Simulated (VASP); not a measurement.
CoPdO2: single point with PBE

The system is CoPdO2.

```
CELL_PARAMETERS angstrom
1.43419 0.82803 5.95103
-1.43419 0.82803 5.95103
0.00000 -1.65606 5.95103
ATOMIC_POSITIONS crystal
Co 0.50000 0.50000 0.50000
Pd 0.00000 0.00000 0.00000
O 0.11290 0.11290 0.11290
O 0.88710 0.88710 0.88710
```

```yaml
Program: VASP 6.6.1
Task: single point
Functional: PBE
Potentials_or_basis: VASP PAW PBE potentials, release 64 (Co, Pd, O)
Cutoff: 520 eV
k_mesh: 18 × 18 × 18
Occupations: gaussian, width 0.1 eV
Spin: no spin polarisation
```

* Pressure: -1.1 GPa
* Largest force: 0.047 eV/Å
* Band gap on the k mesh: zero (an odd number of electrons rules out a gap without spin polarisation)

Forces in eV/Å, atoms in the order of the input:
```
Co   0.000  0.000  0.000
Pd   0.000  0.000  0.000
O    0.000  0.000 -0.047
O    0.000  0.000  0.047
```

Stress tensor (GPa, compression positive):
```
-1.04  0.00  0.00
 0.00 -1.04  0.00
 0.00  0.00 -1.16
```

Levels at points of the mesh, in eV from the Fermi level:
```tsv
k point	band 12	band 13	band 14	band 15	band 16	band 17	band 18	band 19	band 20	band 21
(0.00, 0.00, 0.00)	-1.63	-1.63	-1.39	-1.39	-0.92	2.07	2.07	2.85	6.44	9.27
(0.50, 0.00, 0.00)	-1.28	-1.00	-0.74	-0.32	0.79	1.27	1.66	3.55	8.18	10.66
(0.50, 0.50, 0.00)	-1.45	-0.99	-0.81	-0.32	0.15	1.95	2.01	3.57	8.88	9.75
(0.50, 0.50, 0.50)	-1.53	-1.53	-0.73	-0.73	-0.47	1.79	1.79	4.05	5.27	9.31
```

Run time: 44 min on 1 thread of Intel(R) Xeon(R) Platinum 8488C (Sapphire Rapids) (shared host), peak memory 0.81 GiB.

Caveat: an odd number of electrons without spin polarisation forces a metal; a magnetic or distorted state may lie lower; the run has no spin polarisation; semilocal functionals often make such compounds metallic where correlation or magnetic order opens a gap, which also shifts bond lengths. With open d or f shells a metallic result of PBE can be an artefact of self-interaction; +U or a hybrid may open a gap.
